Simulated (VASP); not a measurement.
BaTe: relaxation of cell and atoms with PBEsol

BaTe:

```
Ba Te
1.0
     4.89505    0.00000    0.00000
    -2.44752    4.23924    0.00000
     0.00000    0.00000    8.59095
Ba Te
2 2
Direct
  0.00000 0.00000 0.00000
  0.00000 0.00000 0.50000
  0.33333 0.66667 0.25000
  0.66667 0.33333 0.75000
```

```json
{
 "Program": "VASP 6.6.1",
 "Task": "relaxation of cell and atoms",
 "Functional": "PBEsol",
 "Potentials or basis": "VASP PAW PBE potentials, release 64 (Ba_sv, Te)",
 "Cutoff": "600 eV",
 "k mesh": "6 × 6 × 4",
 "Occupations": "fermi-dirac, width 0.02 eV",
 "Spin": "no spin polarisation",
 "Dipole correction": "no",
 "Further INCAR settings": "ALGO = Normal; EDIFF = 1e-06; IBRION = 2; EDIFFG = -0.005; NSW = 80; ISIF = 3"
}
```

| Quantity | Value |
| --- | --- |
| Relaxed volume | 42.89 Å³/atom |
| Relaxed cell | a = 4.828 Å, b = 4.828 Å, c = 8.497 Å, α = 90.00°, β = 90.00°, γ = 120.00° |
| Space group after relaxing (to 0.1 Å) | P6_3/mmc (No. 194) |
| Energy gained by relaxing | 5.9 meV/atom |
| Ionic steps | 7 |
| Pressure after relaxing | 0.0 GPa |
| Band gap on the k mesh | 1.52 eV (least direct gap 1.57 eV) |

Step by step:
| step | energy change (eV) | largest force (eV/Å) | pressure (GPa) | volume (Å³) |
| --- | --- | --- | --- | --- |
| 1 | 0.0000 | 0.0000 | -1.09 | 178.27 |
| 2 | -0.0226 | 0.0000 | 0.19 | 170.59 |
| 3 | -0.0233 | 0.0000 | 0.00 | 171.64 |
| 4 | -0.0233 | 0.0000 | -0.02 | 171.77 |
| 5 | -0.0234 | 0.0000 | -0.02 | 171.73 |
| 6 | -0.0234 | 0.0000 | -0.02 | 171.70 |
| 7 | -0.0234 | 0.0000 | 0.01 | 171.54 |

Final structure:
```yaml
crystal:
  lattice:
    - [4.82814, 0.00000, 0.00000]
    - [-2.41407, 4.18130, 0.00000]
    - [0.00000, 0.00000, 8.49734]
  atoms:
    - { symbol: Ba, position: [0.00000, 0.00000, 0.00000] }
    - { symbol: Ba, position: [0.00000, 0.00000, 0.50000] }
    - { symbol: Te, position: [0.33333, 0.66667, 0.25000] }
    - { symbol: Te, position: [0.66667, 0.33333, 0.75000] }
```

Levels at points of the mesh, in eV from the valence-band top:
| k point | band 12 | band 13 | band 14 | band 15 | band 16 | band 17 | band 18 | band 19 | band 20 |
| --- | --- | --- | --- | --- | --- | --- | --- | --- | --- |
| (0.00, 0.00, 0.00) | -1.05 | -1.05 | -0.26 | 0.00 | 0.00 | 1.57 | 2.71 | 2.99 | 2.99 |
| (0.50, 0.00, 0.00) | -1.57 | -1.19 | -1.12 | -0.78 | -0.38 | 1.52 | 2.87 | 4.47 | 4.60 |
| (0.00, 0.00, 0.50) | -1.58 | -0.62 | -0.62 | -0.62 | -0.62 | 2.91 | 2.91 | 3.52 | 3.52 |
| (0.50, 0.00, 0.50) | -1.86 | -1.06 | -1.06 | -0.82 | -0.82 | 2.35 | 2.35 | 4.13 | 4.13 |

It took 2.4 min on 1 thread of Intel(R) Xeon(R) 6975P-C (Granite Rapids), with other jobs on the host, peak memory 0.39 GiB.

Caveat: the PAW data sets were made with another functional, which shifts forces and pressure a little; spin-orbit coupling is left out, which moves the levels of the heavy elements. A k mesh can miss the band edges.
